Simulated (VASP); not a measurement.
A run of VASP 6.6.1 is set up as follows.

POSCAR

```
HgTe
1.0
    4.6554380000      0.0000000000      0.0000000000
   -2.3277190000      4.0317270000      0.0000000000
    0.0000000000      0.0000000000     10.4231890000
Hg Te
3 3
Direct
    0.3161420000      0.3161420000      0.0000000000
    0.0000000000      0.6838580000      0.6666666667
    0.6838580000      0.0000000000      0.3333333333
    0.4855710000      0.4855710000      0.5000000000
    0.0000000000      0.5144290000      0.1666666667
    0.5144290000      0.0000000000      0.8333333333
```

The input INCAR.step1:

```
SYSTEM = HgTe
PREC     = Accurate       ! precision mode
ENCUT    = 520            ! plane-wave cutoff, eV
ISMEAR   = 0              ! smearing method
SIGMA    = 0.01           ! smearing width, eV
LREAL    = .False.        ! projectors in reciprocal space
LASPH    = .True.         ! aspherical terms in the spheres
NELM     = 60             ! most SCF steps
GGA      = PE             ! functional
ALGO     = Normal         ! electronic algorithm
EDIFF    = 1E-4           ! SCF threshold, eV
LWAVE    = .True.         ! write WAVECAR
LCHARG   = .False.        ! write CHGCAR
```

INCAR.step2

```
SYSTEM = HgTe
PREC     = Accurate       ! precision mode
ENCUT    = 520            ! plane-wave cutoff, eV
EDIFF    = 1E-6           ! SCF threshold, eV
ISMEAR   = 0              ! smearing method
SIGMA    = 0.01           ! smearing width, eV
LREAL    = .False.        ! projectors in reciprocal space
LASPH    = .True.         ! aspherical terms in the spheres
NELM     = 60             ! most SCF steps
ALGO     = Normal         ! electronic algorithm
ISIF     = 2              ! what is computed and relaxed
LWAVE    = .False.        ! write WAVECAR
LCHARG   = .False.        ! write CHGCAR
METAGGA  = R2SCAN         ! meta-GGA
LMIXTAU  = .True.       
IBRION   = 2              ! ionic algorithm
NSW      = 60             ! ionic steps
EDIFFG   = -0.01          ! ionic threshold
ISTART   = 1
```

KPOINTS

```
Automatic mesh
0
Gamma
  3 3 1
  0 0 0
```

Potentials or basis: VASP PAW PBE potentials, release 64 (Hg, Te).

The run is started by

```bash
$ cat potpaw_PBE.64/Hg/POTCAR potpaw_PBE.64/Te/POTCAR > POTCAR
$ cp INCAR.step1 INCAR
$ mpirun -np 1 vasp_std > vasp.out
$ cp INCAR.step2 INCAR
$ mpirun -np 1 vasp_std > vasp.out
```

(1) Estimate the band gap on the k mesh.

(2) Predict the energy gained by relaxing.

## Answers

(1) 1.09 eV.

(2) 0.3 meV/atom.

Caveat: the k points lie up to 0.60 Å⁻¹ apart; spin-orbit coupling is left out, which moves the levels of the heavy elements; an odd mesh through Γ misses points on the zone boundary, where band edges can lie.

Time and hardware: the r2SCAN relaxation behind this (6 atoms in its input) needed 9.2 min (wall time) on one MPI rank of Intel Xeon Platinum 8259CL (Skylake/Cascade Lake). The host was shared with other jobs, which can slow a run.
